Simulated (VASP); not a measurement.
A run of VASP 6.6.1 is set up as follows.

File INCAR:

```
PREC     = Accurate       # precision mode
ENCUT    = 500            # plane-wave cutoff, eV
EDIFF    = 1E-7           # SCF threshold, eV
ISMEAR   = 0              # smearing method
SIGMA    = 0.15           # smearing width, eV
LREAL    = F              # projectors in reciprocal space
LASPH    = T              # aspherical terms in the spheres
NELM     = 200            # most SCF steps
ALGO     = Normal         # electronic algorithm
ISIF     = 3              # what is computed and relaxed
LWAVE    = F              # write WAVECAR
LCHARG   = F              # write CHGCAR
GGA      = PE             # functional
IBRION   = 2              # ionic algorithm
NSW      = 36             # ionic steps
EDIFFG   = -0.08          # ionic threshold
GGA_COMPAT= F            
NELMIN   = 4            
LMAXMIX  = 6              # l up to which the mixer works
```

File KPOINTS:

```
Automatic mesh
0
Gamma
  3 3 3
```

Contents of POSCAR:

```
Nd3Si2I
1.0
   -2.8026942200      3.2986076400      4.5041181500
    2.8026942200     -3.2986076400      4.5041181500
    2.8026942200      3.2986076400     -4.5041181500
Nd Si I
3 2 1
Direct
    0.0000000000      0.5000000000      0.5000000000
    0.7235543000      0.2235543000      0.5000000000
    0.2764457000      0.7764457000      0.5000000000
    0.5000000000      0.0000000000      0.5000000000
    0.5000000000      0.5000000000      0.0000000000
    0.0000000000      0.0000000000      0.0000000000
```

Potentials or basis: VASP PAW PBE potentials, release 64 (Nd_3, Si, I), 4f in core.

Launch:

```bash
$ cat potpaw_PBE.64/Nd_3/POTCAR potpaw_PBE.64/Si/POTCAR potpaw_PBE.64/I/POTCAR > POTCAR
$ mpirun -np 1 vasp_std > vasp.out
```

What does it give for the relaxed cell?

a = 7.491 Å, b = 7.491 Å, c = 7.491 Å, α = 134.08°, β = 135.36°, γ = 65.97°.

Estimate the space group after relaxing (to 0.1 Å).

Immm (No. 71).

Estimate the relaxed volume.

34.82 Å³/atom.

The path:
```
step  energy change (eV)  largest force (eV/Å)  pressure (GPa)  volume (Å³)
   1              0.0000                9.1782           28.85       166.56
   2             -6.5165                0.7377           -3.78       290.52
   3             -6.7903                0.9256           -3.78       280.96
   4             -7.0748                1.1394           -3.76       271.79
   5             -8.6906                2.2987           -1.44       218.56
   6             -8.1712                1.4179            5.52       193.66
   7             -8.6951                2.2683           -1.01       215.13
   8             -8.7337                2.0396            0.20       208.23
   9             -8.7313                2.1185           -0.29       210.54
  10             -8.7338                2.0875           -0.11       209.65
  11             -9.4032                1.5451           -1.00       210.20
  12             -9.9056                0.6518           -1.19       209.87
  13             -8.9806                0.6885            3.18       205.45
  14             -9.9730                0.3104           -0.96       209.52
  15             -9.9804                0.2113           -0.83       209.33
  16            -10.1539                0.3636            0.70       202.88
  17            -10.1541                0.3596            0.65       203.04
  18            -10.2125                0.2851            0.24       206.51
  19            -10.2128                0.2801            0.22       206.77
  20            -10.2224                0.0845           -0.09       209.02
  21            -10.2224                0.0894           -0.08       208.97
  22            -10.2262                0.0473            0.02       208.95
```

Caveat: the k points lie up to 0.40 Å⁻¹ apart in the final cell; the volume moved by over 15 % at a fixed basis, so the end points are rough; spin-orbit coupling is left out, which moves the levels of the heavy elements; the 4f electrons are frozen in the core, so they carry no moment and show no levels; the run has no spin polarisation; the relaxation stopped at a loose force limit of 0.08 eV/Å, so its end isn't a converged minimum. Spin polarisation is off, so any magnetic state and its effect on volume and gap are missing.

Cost: the PBE cell relaxation behind this (6 atoms in its input) took 10 min (wall time) on one MPI rank of AMD EPYC 9R45 (Zen 5). The host was shared with other jobs.
